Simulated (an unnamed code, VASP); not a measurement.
**Two plane-wave programs on EuS**

Contents of INCAR:

```
ALGO = Normal ; EDIFF = 1E-6
ENCUT = 600 ; GGA = PE
GGA_COMPAT = F ; ISIF = 2
ISMEAR = -1 ; ISPIN = 2
LASPH = T ; LCHARG = F
LDAU = T ; LDAUJ = 0 0
LDAUL = 3 -1 ; LDAUPRINT = 1
LDAUTYPE = 2 ; LDAUU = 1.5 0
LMAXMIX = 6 ; LORBIT = 11
LREAL = F ; LWAVE = F
MAGMOM = 9.1 0 ; NBANDS = 22
NELM = 200 ; PREC = Accurate
SIGMA = 0.1
```

KPOINTS

```
k-points
0
Gamma
  10 10 10
```

POSCAR

```
EuS
1.0
    4.2122350000      0.0000000000      0.0000000000
    2.1061175000      3.6479025167      0.0000000000
    2.1061175000      1.2159675056      3.4392754756
Eu S
1 1
Direct
    0.0000000000      0.0000000000      0.0000000000
    0.5000000000      0.5000000000      0.5000000000
```

Input for the unnamed code:

```yaml
crystal:
  lattice:
    a: 4.212235
    b: 4.212235
    c: 4.212235
    alpha: 60.0
    beta: 60.0
    gamma: 60.0
  atoms:
    - { symbol: Eu, position: [0.0, 0.0, 0.0] }
    - { symbol: S, position: [0.5, 0.5, 0.5] }
basis:
  ecutwfc: 470.0
kpoints:
  mp_grid:
    grid: [10, 10, 10]
hamiltonian:
  hubbard:
    - { species: Eu, l: f, u_eff: 1.5 }
magnetization:
  spin_polarized: true
  per_species:
    Eu: 9.1
scf:
  occupations:
    method: fermi_dirac
    width: 0.1
output:
  eigenvalues: true
```

Alike in both runs: task single point; functional PBE; k mesh 10 × 10 × 10; occupations fermi-dirac, width 0.1 eV; collinear spin; Hubbard terms Eu f U = 1.5 eV.

|  | VASP | unnamed code |
| --- | --- | --- |
| version | VASP 6.6.1 | unnamed code |
| potentials or method | VASP PAW PBE potentials, release 64 (Eu, S), cutoff 600 eV | plane waves, PAW |
| valence electrons in the cell | 23 | 23 |

VASP gave:

* gap on the k mesh at the Fermi level (eV): none
* net moment per atom (μB): 3.49
* size of the moment on the site where the two differ most (μB): 6.62

Estimate the unnamed code's values.

gap on the k mesh at the Fermi level (eV): none; net moment per atom (μB): 3.50; size of the moment on the site where the two differ most (μB): 6.80.

Site moments also hang on the region over which each program counts them. The programs project onto different local orbitals, so the same U acts differently, and such runs can settle in different states. A gap of «none» marks a metal or a gap that the smearing closes. The unnamed code's warnings: filled band counts differ across k points.

Neither program's run includes spin-orbit coupling.
